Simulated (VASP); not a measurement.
# Ag (Fm-3m) in VASP: a series of runs

Runs on Ag. Level: r2SCAN. Tasks: single point.

Everything below comes from runs of VASP 6.6.1. Logs are shortened: lines on timing, memory, paths and dates and some standing lists are left out, and cuts for length are marked.

**1. The cell of the first run**

Symmetry: Fm-3m, No. 225, cubic system. Conventional cell: a = 4.049 Å, b = 4.049 Å, c = 4.049 Å, α = 90.00°, β = 90.00°, γ = 90.00°. Ag (site symmetry m-3m) has 12 Ag at 2.86 Å within 3.8 Å.

**2. Single point, r2SCAN (16.59 Å³/atom)**

File POSCAR:

```
Ag
1.0
    0.0000000000      2.0244426431      2.0244426431
    2.0244426431      0.0000000000      2.0244426431
    2.0244426431      2.0244426431      0.0000000000
Ag
1
Direct
    0.0000000000      0.0000000000      0.0000000000
```

File INCAR.step1:

```
SYSTEM = Ag
  PREC = Accurate
  ENCUT = 550
  ISMEAR = -1
  SIGMA = 0.05
  LREAL = .FALSE.
  LASPH = .TRUE.
  NELM = 120
  NBANDS = 12
  GGA = PE
  ALGO = Normal
  EDIFF = 1E-5
  LWAVE = .TRUE.
  LCHARG = .FALSE.
  GGA_COMPAT = .FALSE.
```

File INCAR.step2:

```
SYSTEM = Ag
  PREC = Accurate
  ENCUT = 550
  EDIFF = 1E-6
  ISMEAR = -1
  SIGMA = 0.05
  LREAL = .FALSE.
  LASPH = .TRUE.
  NELM = 120
  ALGO = Normal
  ISIF = 2
  LWAVE = .FALSE.
  LCHARG = .FALSE.
  METAGGA = R2SCAN
  LMIXTAU = .TRUE.
  NBANDS = 12
  ISTART = 1
  GGA_COMPAT = .FALSE.
```

File KPOINTS:

```
regular mesh
0
G
  14 14 14
  0 0 0
```

Potentials or basis: VASP PAW PBE potentials, release 64 (Ag).

On the command line:

```console
$ cat potpaw_PBE.64/Ag/POTCAR > POTCAR
$ cp INCAR.step1 INCAR
$ mpirun -np 1 vasp_std > vasp.out
$ cp INCAR.step2 INCAR
$ mpirun -np 1 vasp_std > vasp.out
```

OUTCAR:

```text
SYSTEM = Ag
   PREC = Accurate
   ENCUT = 550
   EDIFF = 1E-6
   ISMEAR = -1
   LREAL = .FALSE.
   LASPH = .TRUE.
   NELM = 120
   ISIF = 2
   METAGGA = R2SCAN
   ISTART = 1

 ion  position               nearest neighbor table
   1  0.000  0.000  0.000-

  LATTYP: Found a face centered cubic cell.
 ALAT       =     4.0488852862

  Lattice vectors:

 A1 = (   0.0000000000,   2.0244426431,   2.0244426431)
 A2 = (   2.0244426431,   0.0000000000,   2.0244426431)
 A3 = (   2.0244426431,   2.0244426431,   0.0000000000)

Analysis of symmetry for initial positions (statically):
=====================================================================
 Subroutine PRICEL returns:
 Original cell was already a primitive cell.

 Routine SETGRP: Setting up the symmetry group for a
 face centered cubic supercell.

 Subroutine GETGRP returns: Found 48 space group operations
 (whereof 48 operations were pure point group operations)
 out of a pool of 48 trial point group operations.

The static configuration has the point symmetry O_h .

Analysis of symmetry for dynamics (positions and initial velocities):
=====================================================================
 Subroutine PRICEL returns:
 Original cell was already a primitive cell.

 Routine SETGRP: Setting up the symmetry group for a
 face centered cubic supercell.

 Subroutine GETGRP returns: Found 48 space group operations
 (whereof 48 operations were pure point group operations)
 out of a pool of 48 trial point group operations.

The dynamic configuration has the point symmetry O_h .

 Subroutine INISYM returns: Found 48 space group operations
 (whereof 48 operations are pure point group operations),
 and found     1 'primitive' translations

----------------------------------------------------------------------------------------

                                     Primitive cell

  volume of cell :      16.5938

  direct lattice vectors                    reciprocal lattice vectors
     0.000000000  2.024442643  2.024442643    -0.246981559  0.246981559  0.246981559
     2.024442643  0.000000000  2.024442643     0.246981559 -0.246981559  0.246981559
     2.024442643  2.024442643  0.000000000     0.246981559  0.246981559 -0.246981559

  length of vectors
     2.862994242  2.862994242  2.862994242     0.427784609  0.427784609  0.427784609

[... 83 lines left out ...]
   NFREE  =      0    steps in history (QN), initial steepest desc. (CG)
   ISIF   =      2    stress and relaxation
   ISYM   =      2    0-nonsym 1-usesym 2-fastsym
   POTIM  = 0.5000    time-step for ionic-motion
   TEBEG  =    0.0;   TEEND  =   0.0 temperature during run
   PSTRESS=    0.0 pullay stress
   NELECT =      11.0000    total number of electrons
   NUPDOWN=      -1.0000    fix difference up-down
   EMIN   =  10.00;   EMAX   =-10.00  energy-range for DOS
   EFERMI =   0.00;   METHOD = LEGACY
   ISMEAR =    -1;   SIGMA  =   0.05  broadening in eV -4-tet -1-fermi 0-gaus
   EFERMI_NEDOS =   21; number of points for ismear=-14 and -15
   IALGO  =     38    algorithm
   IMIX   =      4    mixing-type and parameters
     AMIX     =   0.40;   BMIX     =  1.00
     AMIX_MAG =   1.60;   BMIX_MAG =  1.00
  volume/ion in A,a.u.               =      16.59       111.98
  Fermi-wavevector in a.u.,A,eV,Ry     =   1.427437  2.697465 27.722906  2.037576
  Thomas-Fermi vector in A             =   2.547607
   LORBIT       =      0    0 simple, 1 ext, 2 COOP (PROOUT), +10 PAW based schemes
   METAGGA = R2SCAN    functional components
   LHFCALC =     F    Hartree Fock is set to
   AEXX    =    0.0000 exact exchange contribution
   IVDW    =     0    specifies the selected vdW correction
   LEPSILON=     F    determine dielectric tensor
   LRPA    =     F    only Hartree local field effects (RPA)
 non-spin polarized calculation
  energy-cutoff  :      550.00
  volume of cell :       16.59
 maximum number of plane-waves:       531
 NGX is ok and might be reduce to    24

 number of electron      11.0000001 magnetization

 Free energy of the ion-electron system (eV)
  ---------------------------------------------------
  ext. energy  EPLUGINS =         0.00000000
  ---------------------------------------------------
  free energy    TOTEN  =       -21.34704527 eV

  energy without entropy =      -21.34490825  energy(sigma->0) =      -21.34597676

 E-fermi :   8.7429     XC(G=0): -13.1605

 val. band max:        8.7072258549   @ k =   0.5000   0.0714   0.0000
 cond. band min:       8.8010736409   @ k =   0.5000   0.2143   0.0714
 fundamental gap:      0.0938477860
 Fermi energy:         8.7428821392

 k-point     1 :       0.0000    0.0000    0.0000
  band No.  band energies     occupation
      1       0.6409      2.00000
      2       3.5685      2.00000
      3       3.5685      2.00000
      4       3.5685      2.00000
      5       4.6660      2.00000
      6       4.6660      2.00000
      7      25.5329      0.00000
      8      29.4346      0.00000
      9      29.4346      0.00000
     10      29.4346      0.00000
     11      34.4527      0.00000
     12      35.6998      0.00000
[... 331 lines left out ...]
 k-point    24 :       0.2857    0.1429    0.0000
  band No.  band energies     occupation
      1       2.3756      2.00000
      2       3.1514      2.00000
      3       3.8155      2.00000
      4       4.0954      2.00000
      5       5.0599      2.00000
      6       5.0804      2.00000
      7      21.4812      0.00000
      8      25.8714      0.00000
      9      25.9098      0.00000
     10      28.2501      0.00000
     11      31.8324      0.00000
     12      35.2569      0.00000

 [... further k-points ...]

------------------------ aborting loop because EDIFF is reached ----------------------------------------

  FORCE on cell =-STRESS in cart. coord.  units (eV):
  Direction    XX          YY          ZZ          XY          YZ          ZX
  --------------------------------------------------------------------------------------
  -------------------------------------------------------------------------------------
  Total        0.5047838      0.5047838      0.5047838      0.0000000      0.0000000      0.0000000
  in kB       48.7382136     48.7382136     48.7382136      0.0000000      0.0000000      0.0000000
  external PRESSURE =      48.7382136 kB  Pullay stress =       0.0000000 kB

 VOLUME and BASIS-vectors are now :
 -----------------------------------------------------------------------------
  energy-cutoff  :      550.00
  volume of cell :       16.59
      direct lattice vectors                 reciprocal lattice vectors
     0.000000000  2.024442643  2.024442643    -0.246981559  0.246981559  0.246981559
     2.024442643  0.000000000  2.024442643     0.246981559 -0.246981559  0.246981559
     2.024442643  2.024442643  0.000000000     0.246981559  0.246981559 -0.246981559

 POSITION                                       TOTAL-FORCE (eV/Angst)
 -----------------------------------------------------------------------------------
      0.00000      0.00000      0.00000         0.000000     -0.000000     -0.000000
 -----------------------------------------------------------------------------------
    total drift:                                0.000000      0.000000     -0.000000

  FREE ENERGIE OF THE ION-ELECTRON SYSTEM (eV)
  ---------------------------------------------------
  free  energy   TOTEN  =       -21.3470452742 eV

  energy  without entropy=      -21.3449082502  energy(sigma->0) =      -21.34597676
```

OUTCAR.step1:

```text
SYSTEM = Ag
   PREC = Accurate
   ENCUT = 550
   ISMEAR = -1
   LREAL = .FALSE.
   LASPH = .TRUE.
[... 577 lines left out ...]
 -----------------------------------------------------------------------------------
      0.00000      0.00000      0.00000         0.000000      0.000000     -0.000000
 -----------------------------------------------------------------------------------
    total drift:                               -0.000000      0.000000      0.000000

  FREE ENERGIE OF THE ION-ELECTRON SYSTEM (eV)
  ---------------------------------------------------
  free  energy   TOTEN  =        -2.6897626295 eV

  energy  without entropy=       -2.6878030967  energy(sigma->0) =       -2.68878286
```

Wall time 66 s (1 thread of Intel Xeon (Emerald Rapids), shared host); peak memory 0.16 GiB.

Results:

| Item | Value |
| --- | --- |
| Free energy | -21.3470 eV |
| Pressure | 4.9 GPa |
| Band gap on the k mesh | zero (an odd number of electrons rules out a gap without spin polarisation) |

Levels at points of the mesh, in eV from the Fermi level:
```
           k point  band 3  band 4  band 5  band 6  band 7  band 8  band 9  band 10
(0.00, 0.00, 0.00)   -5.17   -5.17   -4.08   -4.08   16.79   20.69   20.69    20.69
(0.50, 0.00, 0.00)   -5.20   -3.22   -3.22   -0.34    3.94   16.03   18.99    18.99
(0.50, 0.50, 0.00)   -3.26   -2.99   -2.99    1.77    7.27   11.36   11.36    18.09
```

Caveat: the cell stands under pressure; the PAW data sets were made with another functional, which shifts forces and pressure a little.

**3. Single point, r2SCAN (16.94 Å³/atom)**

This run uses another cell than the first one, of 16.94 Å³/atom.

File POSCAR:

```
Ag
1.0
    0.0000000000      2.0384047577      2.0384047577
    2.0384047577      0.0000000000      2.0384047577
    2.0384047577      2.0384047577      0.0000000000
Ag
1
Direct
    0.0000000000      0.0000000000      0.0000000000
```

File INCAR.step1:

```
SYSTEM = Ag
ALGO = Normal
EDIFF = 1E-5
ENCUT = 550
GGA = PE
GGA_COMPAT = .False.
ISMEAR = -1
LASPH = .True.
LCHARG = .False.
LREAL = .False.
LWAVE = .True.
NBANDS = 12
NELM = 120
PREC = Accurate
SIGMA = 0.05
```

File INCAR.step2:

```
SYSTEM = Ag
ALGO = Normal
EDIFF = 1E-6
ENCUT = 550
GGA_COMPAT = .False.
ISIF = 2
ISMEAR = -1
ISTART = 1
LASPH = .True.
LCHARG = .False.
LMIXTAU = .True.
LREAL = .False.
LWAVE = .False.
METAGGA = R2SCAN
NBANDS = 12
NELM = 120
PREC = Accurate
SIGMA = 0.05
```

File KPOINTS:

```
k-points
0
Gamma
  14 14 14
  0 0 0
```

Potentials or basis: VASP PAW PBE potentials, release 64 (Ag).

On the command line:

```console
$ cat potpaw_PBE.64/Ag/POTCAR > POTCAR
$ cp INCAR.step1 INCAR
$ mpirun -np 1 vasp_std > vasp.out
$ cp INCAR.step2 INCAR
$ mpirun -np 1 vasp_std > vasp.out
```

It took 65 s on 1 thread of Intel Xeon 8481C, shared host; peak memory 0.16 GiB.

It converged, with:

```
Free energy            : -21.3550 eV
Pressure               : 2.3 GPa
Band gap on the k mesh : zero (an odd number of electrons rules out a gap without spin polarisation)
```

Levels at points of the mesh, in eV from the Fermi level:
```csv
k point,band 3,band 4,band 5,band 6,band 7,band 8,band 9,band 10
"(0.00, 0.00, 0.00)",-5.10,-5.10,-4.04,-4.04,16.74,20.51,20.51,20.51
"(0.50, 0.00, 0.00)",-5.13,-3.22,-3.22,-0.29,3.81,15.97,18.75,18.75
"(0.50, 0.50, 0.00)",-3.26,-3.00,-3.00,1.79,7.09,11.24,11.24,17.83
```

Caveat: the PAW data sets were made with another functional, which shifts forces and pressure a little.

The gap in the log of VASP goes by the Fermi energy; the results here count the filled bands.